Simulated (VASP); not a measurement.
# BC (F-43m) in VASP: further runs

The runs below take BC through relaxation of cell and atoms, single point, with PBE.

All numbers are computed with VASP 6.6.1; they aren't measurements. Logs are shortened: lines on timing, memory, paths and dates and some standing lists are left out, and cuts for length are marked.

### Step 1. The cell of the first run

The structure is cubic, space group F-43m (No. 216). The conventional cell has a = 3.788 Å, b = 3.788 Å, c = 3.788 Å, α = 90.00°, β = 90.00°, γ = 90.00°. B (site symmetry -43m) has 4 C at 1.64 Å within 2.2 Å. C (site symmetry -43m) has 4 B at 1.64 Å within 2.2 Å.

### Step 2. Relaxation of cell and atoms, PBE

The input, INCAR:

```
SYSTEM = BC
PREC = Accurate
ENCUT = 600
EDIFF = 1E-6
ISMEAR = 0
SIGMA = 0.1
LREAL = .FALSE.
LASPH = .TRUE.
NELM = 60
ALGO = Normal
ISIF = 3
LWAVE = .FALSE.
LCHARG = .FALSE.
GGA = PE
IBRION = 2
NSW = 100
EDIFFG = -0.01
```

The input, KPOINTS:

```
regular mesh
0
G
  24 24 24
  0 0 0
```

The input, POSCAR:

```
BC
1.0
    0.0000000000      1.8938967668      1.8938967668
    1.8938967668      0.0000000000      1.8938967668
    1.8938967668      1.8938967668      0.0000000000
B C
1 1
Direct
    0.0000000000      0.0000000000      0.0000000000
    0.2500000000      0.2500000000      0.2500000000
```

Potentials or basis: VASP PAW PBE potentials, release 64 (B, C).

Run with:

```sh
$ cat potpaw_PBE.64/B/POTCAR potpaw_PBE.64/C/POTCAR > POTCAR
$ mpirun -np 1 vasp_std > vasp.out
```

OUTCAR:

```text
SYSTEM = BC
   PREC = Accurate
   ENCUT = 600
   EDIFF = 1E-6
   ISMEAR = 0
   LREAL = .FALSE.
   LASPH = .TRUE.
   NELM = 60
   ISIF = 3
   GGA = PE
   IBRION = 2
   NSW = 100
   EDIFFG = -0.01

 ion  position               nearest neighbor table
   1  0.000  0.000  0.000-   2 1.64   2 1.64   2 1.64   2 1.64
   2  0.250  0.250  0.250-   1 1.64   1 1.64   1 1.64   1 1.64

  LATTYP: Found a face centered cubic cell.
 ALAT       =     3.7877935336

  Lattice vectors:

 A1 = (   0.0000000000,   1.8938967668,   1.8938967668)
 A2 = (   1.8938967668,   0.0000000000,   1.8938967668)
 A3 = (   1.8938967668,   1.8938967668,   0.0000000000)

Analysis of symmetry for initial positions (statically):
=====================================================================
 Subroutine PRICEL returns:
 Original cell was already a primitive cell.

 Routine SETGRP: Setting up the symmetry group for a
 face centered cubic supercell.

 Subroutine GETGRP returns: Found 24 space group operations
 (whereof 24 operations were pure point group operations)
 out of a pool of 48 trial point group operations.

The static configuration has the point symmetry T_d .

Analysis of symmetry for dynamics (positions and initial velocities):
=====================================================================
 Subroutine PRICEL returns:
 Original cell was already a primitive cell.

 Routine SETGRP: Setting up the symmetry group for a
 face centered cubic supercell.

 Subroutine GETGRP returns: Found 24 space group operations
 (whereof 24 operations were pure point group operations)
 out of a pool of 48 trial point group operations.

The dynamic configuration has the point symmetry T_d .

 Subroutine INISYM returns: Found 24 space group operations
 (whereof 24 operations are pure point group operations),
 and found     1 'primitive' translations

----------------------------------------------------------------------------------------

                                     Primitive cell

  volume of cell :      13.5862

  direct lattice vectors                    reciprocal lattice vectors
     0.000000000  1.893896767  1.893896767    -0.264005942  0.264005942  0.264005942
     1.893896767  0.000000000  1.893896767     0.264005942 -0.264005942  0.264005942
[... 85 lines left out ...]
   EDIFF  = 0.1E-05   stopping-criterion for ELM
   LREAL  =      F    real-space projection
   EDIFFG = -.1E-01   stopping-criterion for IOM
   NSW    =    100    number of steps for IOM
   IBRION =      2    ionic relax: 0-MD 1-quasi-New 2-CG
   NFREE  =      1    steps in history (QN), initial steepest desc. (CG)
   ISIF   =      3    stress and relaxation
   ISYM   =      2    0-nonsym 1-usesym 2-fastsym
   POTIM  = 0.5000    time-step for ionic-motion
   TEBEG  =    0.0;   TEEND  =   0.0 temperature during run
   PSTRESS=    0.0 pullay stress
   NELECT =       7.0000    total number of electrons
   NUPDOWN=      -1.0000    fix difference up-down
   EMIN   =  10.00;   EMAX   =-10.00  energy-range for DOS
   EFERMI =   0.00;   METHOD = LEGACY
   ISMEAR =     0;   SIGMA  =   0.10  broadening in eV -4-tet -1-fermi 0-gaus
   EFERMI_NEDOS =   21; number of points for ismear=-14 and -15
   IALGO  =     38    algorithm
   IMIX   =      4    mixing-type and parameters
     AMIX     =   0.40;   BMIX     =  1.00
     AMIX_MAG =   1.60;   BMIX_MAG =  1.00
  volume/ion in A,a.u.               =       6.79        45.84
  Fermi-wavevector in a.u.,A,eV,Ry     =   1.312425  2.480124 23.435488  1.722460
  Thomas-Fermi vector in A             =   2.442818
   LORBIT       =      0    0 simple, 1 ext, 2 COOP (PROOUT), +10 PAW based schemes
   GGA     = PE    functional components
   LHFCALC =     F    Hartree Fock is set to
   AEXX    =    0.0000 exact exchange contribution
   IVDW    =     0    specifies the selected vdW correction
   LEPSILON=     F    determine dielectric tensor
   LRPA    =     F    only Hartree local field effects (RPA)
 conjugate gradient relaxation of ions
 non-spin polarized calculation
 Gauss-broadening in eV      SIGMA  =   0.10
  energy-cutoff  :      600.00
  volume of cell :       13.59
 maximum number of plane-waves:       469
 NGX is ok and might be reduce to    24

 number of electron       7.0000000 magnetization

 Free energy of the ion-electron system (eV)
  ---------------------------------------------------
  ext. energy  EPLUGINS =         0.00000000
  ---------------------------------------------------
  free energy    TOTEN  =       -14.97573967 eV

  energy without entropy =      -14.97172306  energy(sigma->0) =      -14.97373137

 E-fermi :   5.4202     XC(G=0): -12.1936

 val. band max:        5.4135517720   @ k =   0.2083   0.2083   0.0000
 cond. band min:       5.4254601647   @ k =   0.5000   0.0833   0.0417
 fundamental gap:      0.0119083926
 Fermi energy:         5.4202014453

 k-point     1 :       0.0000    0.0000    0.0000
  band No.  band energies     occupation
      1     -10.6316      2.00000
      2       8.1488      0.00000
      3       8.1488      0.00000
      4       8.1488      0.00000
      5      14.2424      0.00000
      6      14.2424      0.00000
      7      14.2424      0.00000
[... 221 lines left out ...]
 k-point    24 :       0.4583    0.0417    0.0000
  band No.  band energies     occupation
      1      -6.2692      2.00000
      2      -2.5198      2.00000
      3       5.8002      0.00000
      4       5.8573      0.00000
      5      16.2050      0.00000
      6      16.5748      0.00000
      7      17.3113      0.00000

 [... further k-points ...]

------------------------ aborting loop because EDIFF is reached ----------------------------------------

  FORCE on cell =-STRESS in cart. coord.  units (eV):
  Direction    XX          YY          ZZ          XY          YZ          ZX
  --------------------------------------------------------------------------------------
  -------------------------------------------------------------------------------------
  Total        0.0129394      0.0129394      0.0129394      0.0000000      0.0000000      0.0000000
  in kB        1.5259001      1.5259001      1.5259001      0.0000000      0.0000000      0.0000000
  external PRESSURE =       1.5259001 kB  Pullay stress =       0.0000000 kB

 VOLUME and BASIS-vectors are now :
 -----------------------------------------------------------------------------
  energy-cutoff  :      600.00
  volume of cell :       13.59
      direct lattice vectors                 reciprocal lattice vectors
     0.000000000  1.893896767  1.893896767    -0.264005942  0.264005942  0.264005942
     1.893896767  0.000000000  1.893896767     0.264005942 -0.264005942  0.264005942
     1.893896767  1.893896767  0.000000000     0.264005942  0.264005942 -0.264005942

 POSITION                                       TOTAL-FORCE (eV/Angst)
 -----------------------------------------------------------------------------------
      0.00000      0.00000      0.00000         0.000000      0.000000      0.000000
      0.94695      0.94695      0.94695        -0.000000     -0.000000     -0.000000
 -----------------------------------------------------------------------------------
    total drift:                                0.000000      0.000000      0.000000

  FREE ENERGIE OF THE ION-ELECTRON SYSTEM (eV)
  ---------------------------------------------------
  free  energy   TOTEN  =       -14.9757396727 eV

  energy  without entropy=      -14.9717230603  energy(sigma->0) =      -14.97373137

 reached required accuracy - stopping structural energy minimisation
```

CONTCAR:

```text
BC
   1.00000000000000
     0.0000000000000000    1.8938967668000000    1.8938967668000000
     1.8938967668000000    0.0000000000000000    1.8938967668000000
     1.8938967668000000    1.8938967668000000    0.0000000000000000
  B               C
     1     1
Direct
     0.0000000000000000    0.0000000000000000    0.0000000000000000
     0.2500000000000000    0.2500000000000000    0.2500000000000000

  0.00000000E+00  0.00000000E+00  0.00000000E+00
  0.00000000E+00  0.00000000E+00  0.00000000E+00
```

Run time: 21 s. Hardware: 1 thread of Intel Xeon 8481C, shared host; peak memory 0.18 GiB.

What came out:

| Item | Value |
| --- | --- |
| Free energy | -14.9757 eV |
| Pressure after relaxing | 0.2 GPa |
| Band gap on the k mesh | zero (an odd number of electrons rules out a gap without spin polarisation) |

Final structure:
```
CELL_PARAMETERS angstrom
0.00000 1.89390 1.89390
1.89390 0.00000 1.89390
1.89390 1.89390 0.00000
ATOMIC_POSITIONS crystal
B 0.00000 0.00000 0.00000
C 0.25000 0.25000 0.25000
```

Caveat: the relaxation stopped at its first step, so nothing moved; an odd number of electrons without spin polarisation forces a metal; a magnetic or distorted state may lie lower.

### Step 3. Single point, PBE

The input, INCAR:

```
SYSTEM = BC
  PREC = Accurate
  ENCUT = 520
  EDIFF = 1E-6
  ISMEAR = 0
  SIGMA = 0.1
  LREAL = .FALSE.
  LASPH = .TRUE.
  NELM = 100
  ALGO = Normal
  ISIF = 2
  LWAVE = .FALSE.
  LCHARG = .FALSE.
  GGA = PE
  NBANDS = 10
```

KPOINTS is that of step 2.

The input, POSCAR:

```
BC
1.0
    0.0000000000      1.8943748450      1.8943748450
    1.8943748450      0.0000000000      1.8943748450
    1.8943748450      1.8943748450      0.0000000000
B C
1 1
Direct
    0.0000000000      0.0000000000      0.0000000000
    0.2500000000      0.2500000000      0.2500000000
```

Potentials or basis: VASP PAW PBE potentials, release 64 (B, C).

Run with:

```sh
$ cat potpaw_PBE.64/B/POTCAR potpaw_PBE.64/C/POTCAR > POTCAR
$ mpirun -np 1 vasp_std > vasp.out
```

It took 17 s on 1 thread of Intel Xeon 8481C, shared host; peak memory 0.16 GiB.

The run converged. Its results:

```yaml
Free_energy: -14.9736 eV
Pressure: 0.1 GPa
Band_gap_on_the_k_mesh: zero (an odd number of electrons rules out a gap without spin polarisation)
```

Levels at points of the mesh, in eV from the Fermi level:
```csv
k point,band 2,band 3,band 4,band 5,band 6,band 7
"(0.00, 0.00, 0.00)",2.73,2.73,2.73,8.82,8.82,8.82
"(0.50, 0.00, 0.00)",-8.56,0.48,0.48,10.93,10.93,11.79
"(0.50, 0.50, 0.00)",-6.97,-2.62,-2.62,6.24,8.73,18.85
```

Caveat: an odd number of electrons without spin polarisation forces a metal; a magnetic or distorted state may lie lower.
